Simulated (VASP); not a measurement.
# Sm: single point with PBE

Crystal: Sm.

```
CELL_PARAMETERS angstrom
-2.11659 2.11659 2.11659
2.11659 -2.11659 2.11659
2.11659 2.11659 -2.11659
ATOMIC_POSITIONS crystal
Sm 0.00000 0.00000 0.00000
```

This isn't the form of Sm at room conditions, which is rhombohedral.

```
Program             : VASP 6.6.1
Task                : single point
Functional          : PBE
Potentials or basis : VASP PAW PBE potentials, release 64 (Sm)
Cutoff              : 600 eV
k mesh              : 8 × 8 × 8
Occupations         : gaussian, width 0.05 eV
Spin                : collinear spin, ferromagnetic start
Starting moments    : [6.55] μB
```

```json
{"Pressure": "-0.6 GPa", "Net moment": "6.55 μB per cell", "Site moments": "Sm +5.68 μB", "Valence electrons inside the program's atomic spheres": "Sm 13.62"}
```

Levels at points of the mesh, in eV from the Fermi level:
Spin up:
```csv
k point,band 9,band 10,band 11,band 12,band 13,band 14,band 15,band 16
"(0.00, 0.00, 0.00)",-0.22,-0.20,-0.20,-0.20,1.76,1.76,1.76,3.71
"(0.50, 0.00, 0.00)",-0.22,-0.05,-0.03,0.02,0.18,1.31,3.69,4.45
"(0.50, 0.50, 0.50)",-0.38,-0.38,0.10,0.10,0.10,5.76,5.76,5.78
```
Spin down:
| k point | band 3 | band 4 | band 5 | band 6 | band 7 | band 8 |
| --- | --- | --- | --- | --- | --- | --- |
| (0.00, 0.00, 0.00) | -17.31 | -17.31 | -3.31 | 2.87 | 2.87 | 2.87 |
| (0.50, 0.00, 0.00) | -17.57 | -17.32 | -0.86 | 1.26 | 2.30 | 3.31 |
| (0.50, 0.50, 0.50) | -17.87 | -17.87 | -0.44 | -0.44 | 3.66 | 3.68 |

It took 6.3 min on 1 thread of Intel Xeon 8481C, on a shared host, peak memory 0.23 GiB.

Caveat: the magnetic or orbital state may not be the lowest; spin-orbit coupling is left out, which moves the levels of the heavy elements; semilocal functionals describe open f shells poorly, which spoils levels, moments and volumes. The state reached can hang on the start; a lower one may exist.
